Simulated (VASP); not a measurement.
# ScSi2 (P6/mmm) in VASP: single point with PBE+U

Aim: the single point of ScSi2 with PBE+U.

Program: VASP 6.6.1. These are calculated values, not measurements. Logs are shortened: lines on timing, memory, paths and dates and some standing lists are left out, and cuts for length are marked.

## (1) The cell of the first run

Symmetry: P6/mmm, No. 191, hexagonal system. The conventional cell has a = 3.708 Å, b = 3.708 Å, c = 3.921 Å, α = 90.00°, β = 90.00°, γ = 120.00°. Within 4.0 Å of Sc (site symmetry 6/mmm) lie 12 Si at 2.90 Å and 8 Sc at 3.71 to 3.92 Å. Within 3.0 Å of Si (site symmetry -6m2) lie 3 Si at 2.14 Å and 6 Sc at 2.90 Å.

## (2) Single point, PBE+U

Input file POSCAR:

```
ScSi2
1.0
    3.7081634180      0.0000000000      0.0000000000
   -1.8540817090      3.2113637214      0.0000000000
    0.0000000000      0.0000000000      3.9209268928
Sc Si
1 2
Direct
    0.0000000000      0.0000000000      0.0000000000
    0.6666666667      0.3333333333      0.5000000000
    0.3333333333      0.6666666667      0.5000000000
```

Input file INCAR.step1:

```
PREC = Accurate
ENCUT = 400
EDIFF = 1E-6
ISMEAR = 1
SIGMA = 0.1
LREAL = False
LASPH = True
NELM = 200
ALGO = Normal
ISIF = 2
LWAVE = False
LCHARG = True
LMAXMIX = 4
LDAU = True
LDAUTYPE = 2
LDAUL = 2 -1
LDAUU = 2 0
LDAUJ = 0 0
LDAUPRINT = 1
GGA = PE
NBANDS = 16
GGA_COMPAT = False
NEDOS = 2001
LORBIT = 11
```

Input file KPOINTS.step1:

```
regular mesh
0
Gamma
  8 8 7
```

Input file INCAR.step2:

```
PREC = Accurate
ENCUT = 400
EDIFF = 1E-6
ISMEAR = -5
SIGMA = 0.1
LREAL = False
LASPH = True
NELM = 200
ALGO = Normal
ISIF = 2
LWAVE = False
LCHARG = False
LMAXMIX = 4
LDAU = True
LDAUTYPE = 2
LDAUL = 2 -1
LDAUU = 2 0
LDAUJ = 0 0
LDAUPRINT = 1
GGA = PE
LORBIT = 11
NBANDS = 16
NEDOS = 1001
ICHARG = 11
GGA_COMPAT = False
```

Input file KPOINTS.step2:

```
regular mesh
0
Gamma
  12 12 11
```

Potentials or basis: VASP PAW PBE potentials, release 64 (Sc_sv, Si).

Run with:

```
$ cat potpaw_PBE.64/Sc_sv/POTCAR potpaw_PBE.64/Si/POTCAR > POTCAR
$ cp INCAR.step1 INCAR
$ cp KPOINTS.step1 KPOINTS
$ mpirun -np 1 vasp_std > vasp.out
$ cp INCAR.step2 INCAR
$ cp KPOINTS.step2 KPOINTS
$ mpirun -np 1 vasp_std > vasp.out
```

OUTCAR:

```text
PREC = Accurate
   ENCUT = 400
   EDIFF = 1E-6
   ISMEAR = -5
   LREAL = False
   LASPH = True
   NELM = 200
   ISIF = 2
   GGA = PE
   LORBIT = 11
   ICHARG = 11

 ion  position               nearest neighbor table
   1  0.000  0.000  0.000-   2 2.90   3 2.90   2 2.90   3 2.90   2 2.90   2 2.90   3 2.90   3 2.90
                             2 2.90   2 2.90   3 2.90   3 2.90
   2  0.667  0.333  0.500-   3 2.14   3 2.14   3 2.14   1 2.90   1 2.90   1 2.90   1 2.90   1 2.90
                             1 2.90
   3  0.333  0.667  0.500-   2 2.14   2 2.14   2 2.14   1 2.90   1 2.90   1 2.90   1 2.90   1 2.90
                             1 2.90

  LATTYP: Found a hexagonal cell.
 ALAT       =     3.7081634180
 C/A-ratio  =     1.0573770492

  Lattice vectors:

 A1 = (   3.7081634180,   0.0000000000,   0.0000000000)
 A2 = (  -1.8540817090,   3.2113637214,   0.0000000000)
 A3 = (   0.0000000000,   0.0000000000,   3.9209268928)

Analysis of symmetry for initial positions (statically):
=====================================================================
 Subroutine PRICEL returns:
 Original cell was already a primitive cell.

 Routine SETGRP: Setting up the symmetry group for a
 hexagonal supercell.

 Subroutine GETGRP returns: Found 24 space group operations
 (whereof 24 operations were pure point group operations)
 out of a pool of 24 trial point group operations.

The static configuration has the point symmetry D_6h.

Analysis of symmetry for dynamics (positions and initial velocities):
=====================================================================
 Subroutine PRICEL returns:
 Original cell was already a primitive cell.

 Routine SETGRP: Setting up the symmetry group for a
 hexagonal supercell.

 Subroutine GETGRP returns: Found 24 space group operations
 (whereof 24 operations were pure point group operations)
 out of a pool of 24 trial point group operations.

The dynamic configuration has the point symmetry D_6h.

 Subroutine INISYM returns: Found 24 space group operations
 (whereof 24 operations are pure point group operations),
 and found     1 'primitive' translations

----------------------------------------------------------------------------------------

                                     Primitive cell

  volume of cell :      46.6914

  direct lattice vectors                    reciprocal lattice vectors
     3.708163418  0.000000000  0.000000000     0.269675278  0.155697094  0.000000000
    -1.854081709  3.211363721  0.000000000     0.000000000  0.311394188  0.000000000
     0.000000000  0.000000000  3.920926893     0.000000000  0.000000000  0.255041736

  length of vectors
     3.708163418  3.708163418  3.920926893     0.311394189  0.311394188  0.255041736

  position of ions in fractional coordinates (direct lattice)
     0.000000000  0.000000000  0.000000000
     0.666666667  0.333333333  0.500000000
     0.333333333  0.666666667  0.500000000

  ion indices of the primitive-cell ions
   primitive index   ion index
                 1           1
                 2           2
                 3           3

----------------------------------------------------------------------------------------

 KPOINTS: regular mesh

Automatic generation of k-mesh.
 Grid dimensions read from file:
 generate k-points for:   12   12   11

 Generating k-lattice:

  Cartesian coordinates                     Fractional coordinates (reciprocal lattice)
     0.022472940  0.012974758  0.000000000     0.083333333 -0.000000000  0.000000000
     0.000000000  0.025949516  0.000000000     0.000000000  0.083333333  0.000000000
[... 59 lines left out ...]
   NELM   =    200;   NELMIN=  2; NELMDL=  0     # of ELM steps
   EDIFF  = 0.1E-05   stopping-criterion for ELM
   LREAL  =      F    real-space projection
   EDIFFG = 0.1E-04   stopping-criterion for IOM
   NSW    =      0    number of steps for IOM
   IBRION =     -1    ionic relax: 0-MD 1-quasi-New 2-CG
   NFREE  =      0    steps in history (QN), initial steepest desc. (CG)
   ISIF   =      2    stress and relaxation
   ISYM   =      2    0-nonsym 1-usesym 2-fastsym
   POTIM  = 0.5000    time-step for ionic-motion
   TEBEG  =    0.0;   TEEND  =   0.0 temperature during run
   PSTRESS=    0.0 pullay stress
   NELECT =      19.0000    total number of electrons
   NUPDOWN=      -1.0000    fix difference up-down
   EMIN   =  10.00;   EMAX   =-10.00  energy-range for DOS
   EFERMI =   0.00;   METHOD = LEGACY
   ISMEAR =    -5;   SIGMA  =   0.10  broadening in eV -4-tet -1-fermi 0-gaus
   EFERMI_NEDOS =   21; number of points for ismear=-14 and -15
   IALGO  =     38    algorithm
   IMIX   =      4    mixing-type and parameters
     AMIX     =   0.40;   BMIX     =  1.00
     AMIX_MAG =   1.60;   BMIX_MAG =  1.00
  volume/ion in A,a.u.               =      15.56       105.03
  Fermi-wavevector in a.u.,A,eV,Ry     =   1.213148  2.292517 20.024065  1.471727
  Thomas-Fermi vector in A             =   2.348609
   LORBIT       =     11    0 simple, 1 ext, 2 COOP (PROOUT), +10 PAW based schemes
 LDA+U is selected, type is set to LDAUTYPE =  2
   angular momentum for each species LDAUL =     2   -1
   U (eV)           for each species LDAUU =   2.0  0.0
   J (eV)           for each species LDAUJ =   0.0  0.0
   GGA     = PE    functional components
   LHFCALC =     F    Hartree Fock is set to
   AEXX    =    0.0000 exact exchange contribution
   IVDW    =     0    specifies the selected vdW correction
   LEPSILON=     F    determine dielectric tensor
   LRPA    =     F    only Hartree local field effects (RPA)
 non-spin polarized calculation
 Fermi weights with tetrahedron method with Bloechl corrections
  energy-cutoff  :      400.00
  volume of cell :       46.69
 maximum number of plane-waves:       876

atom =   1  type =  1  l = 2

 onsite density matrix

spin component  1

  0.1024 -0.0000 -0.0000 -0.0000  0.0000
 -0.0000  0.1213 -0.0000 -0.0000 -0.0000
 -0.0000 -0.0000  0.1083 -0.0000  0.0000
 -0.0000 -0.0000 -0.0000  0.1213 -0.0000
  0.0000 -0.0000  0.0000 -0.0000  0.1024

spin component  2

  0.1024 -0.0000 -0.0000 -0.0000  0.0000
 -0.0000  0.1213 -0.0000 -0.0000 -0.0000
 -0.0000 -0.0000  0.1083 -0.0000  0.0000
 -0.0000 -0.0000 -0.0000  0.1213 -0.0000
  0.0000 -0.0000  0.0000 -0.0000  0.1024

 occupancies and eigenvectors

  o =  0.1024  v =  0.0000  0.0000  0.0000 -0.0000 -1.0000  0.0000  0.0000  0.0000  0.0000  0.0000      0.0000  0.0000  0.0000  0.0000  0.0000  0.0000  0.0000  0.0000  0.0000  0.0000
  o =  0.1024  v =  0.0000  0.0000  0.0000  0.0000  0.0000  0.0000  0.0000  0.0000 -0.0000 -1.0000      0.0000  0.0000  0.0000  0.0000  0.0000  0.0000  0.0000  0.0000  0.0000  0.0000
  o =  0.1024  v =  1.0000  0.0000  0.0000  0.0000  0.0000  0.0000  0.0000  0.0000  0.0000  0.0000      0.0000  0.0000  0.0000  0.0000  0.0000  0.0000  0.0000  0.0000  0.0000  0.0000
  o =  0.1024  v =  0.0000  0.0000  0.0000  0.0000  0.0000  1.0000  0.0000  0.0000  0.0000  0.0000      0.0000  0.0000  0.0000  0.0000  0.0000  0.0000  0.0000  0.0000  0.0000  0.0000
  o =  0.1083  v =  0.0000  0.0000  0.0000  0.0000  0.0000  0.0000 -0.0000 -1.0000 -0.0000 -0.0000      0.0000  0.0000  0.0000  0.0000  0.0000  0.0000  0.0000  0.0000  0.0000  0.0000
  o =  0.1083  v =  0.0000 -0.0000 -1.0000 -0.0000 -0.0000  0.0000  0.0000  0.0000  0.0000  0.0000      0.0000  0.0000  0.0000  0.0000  0.0000  0.0000  0.0000  0.0000  0.0000  0.0000
  o =  0.1213  v =  0.0000 -0.0000 -0.0000  1.0000 -0.0000  0.0000  0.0000  0.0000  0.0000  0.0000      0.0000  0.0000  0.0000  0.0000  0.0000  0.0000  0.0000  0.0000  0.0000  0.0000
  o =  0.1213  v =  0.0000  0.0000  0.0000  0.0000  0.0000  0.0000 -0.0000 -0.0000  1.0000 -0.0000      0.0000  0.0000  0.0000  0.0000  0.0000  0.0000  0.0000  0.0000  0.0000  0.0000
  o =  0.1213  v =  0.0000  0.0000  0.0000  0.0000  0.0000  0.0000  1.0000 -0.0000  0.0000  0.0000      0.0000  0.0000  0.0000  0.0000  0.0000  0.0000  0.0000  0.0000  0.0000  0.0000
  o =  0.1213  v =  0.0000  1.0000 -0.0000  0.0000  0.0000  0.0000  0.0000  0.0000  0.0000  0.0000      0.0000  0.0000  0.0000  0.0000  0.0000  0.0000  0.0000  0.0000  0.0000  0.0000

 number of electron      19.0000009 magnetization

 Free energy of the ion-electron system (eV)
  ---------------------------------------------------
  ext. energy  EPLUGINS =         0.00000000
  ---------------------------------------------------
  free energy    TOTEN  =       -16.56133922 eV

  energy without entropy =      -16.56133922  energy(sigma->0) =      -16.56133922

 E-fermi :   8.9953     XC(G=0): -11.0761

 val. band max:        9.1101590942   @ k =   0.1667   0.0000   0.3636
 cond. band min:       8.9026168043   @ k =   0.0833   0.0833   0.4545
 fundamental gap:     -0.2075422899
 Fermi energy:         8.9952741607

 k-point     1 :       0.0000    0.0000    0.0000
  band No.  band energies     occupation
      1     -41.3072      2.00000
      2     -19.9682      2.00000
      3     -19.9143      2.00000
      4     -19.9143      2.00000
      5      -4.7195      2.00000
      6       5.3508      2.00000
[... 433 lines left out ...]
      3     -19.9598      2.00000
      4     -19.9319      2.00000
      5      -3.1739      2.00000
      6       1.1901      2.00000
[... 8 lines left out ...]
     15      13.1391      0.00000
     16      14.4259      0.00000

 [... further k-points ...]

------------------------ aborting loop because EDIFF is reached ----------------------------------------

  FORCE on cell =-STRESS in cart. coord.  units (eV):
  Direction    XX          YY          ZZ          XY          YZ          ZX
  --------------------------------------------------------------------------------------
  -------------------------------------------------------------------------------------
  Total        8.6272411      8.6272411      0.1370795      0.0000000     -0.0000000      0.0000000
  in kB      296.0366016    296.0366016      4.7037695      0.0000000     -0.0000000      0.0000000
  external PRESSURE =     198.9256576 kB  Pullay stress =       0.0000000 kB

 VOLUME and BASIS-vectors are now :
 -----------------------------------------------------------------------------
  energy-cutoff  :      400.00
  volume of cell :       46.69
      direct lattice vectors                 reciprocal lattice vectors
     3.708163418  0.000000000  0.000000000     0.269675278  0.155697094  0.000000000
    -1.854081709  3.211363721  0.000000000     0.000000000  0.311394188  0.000000000
     0.000000000  0.000000000  3.920926893     0.000000000  0.000000000  0.255041736

 POSITION                                       TOTAL-FORCE (eV/Angst)
 -----------------------------------------------------------------------------------
      0.00000      0.00000      0.00000         0.000000     -0.000000     -0.000000
      1.85408      1.07045      1.96046         0.000000      0.000000     -0.000000
     -0.00000      2.14091      1.96046        -0.000000     -0.000000      0.000000
 -----------------------------------------------------------------------------------
    total drift:                               -0.000000      0.000000     -0.000000

  FREE ENERGIE OF THE ION-ELECTRON SYSTEM (eV)
  ---------------------------------------------------
  free  energy   TOTEN  =       -16.5613392153 eV

  energy  without entropy=      -16.5613392153  energy(sigma->0) =      -16.56133922

 total charge

# of ion       s       p       d       tot
------------------------------------------
    1        2.162   6.125   1.080   9.366
    2        0.758   1.072   0.000   1.830
    3        0.758   1.072   0.000   1.830
--------------------------------------------------
tot          3.678   8.269   1.080  13.027
```

Wall time 28 s (1 thread of Intel Xeon 8481C, shared host); peak memory 0.18 GiB.

What came out:

```
Valence electrons inside the program's atomic spheres : Sc 9.37; Si 1.83
```

Levels at points of the mesh, in eV from the Fermi level:
```tsv
k point	band 8	band 9	band 10	band 11	band 12	band 13
(0.00, 0.00, 0.00)	-3.42	-1.98	0.85	0.96	0.96	1.75
(0.50, 0.00, 0.00)	-3.12	-2.65	0.33	0.90	2.15	2.43
```

Eigenvalues of the final occupation matrices:
| site | spin | trace | eigenvalues |
| --- | --- | --- | --- |
| site 1 d | 1 | 0.56 | 0.10 0.10 0.11 0.12 0.12 |
| site 1 d | 2 | 0.56 | 0.10 0.10 0.11 0.12 0.12 |

Caveat: an odd number of electrons without spin polarisation forces a metal; a magnetic or distorted state may lie lower; U without spin polarisation on a metal has little footing; the U is typed as a test and isn't derived for this compound.
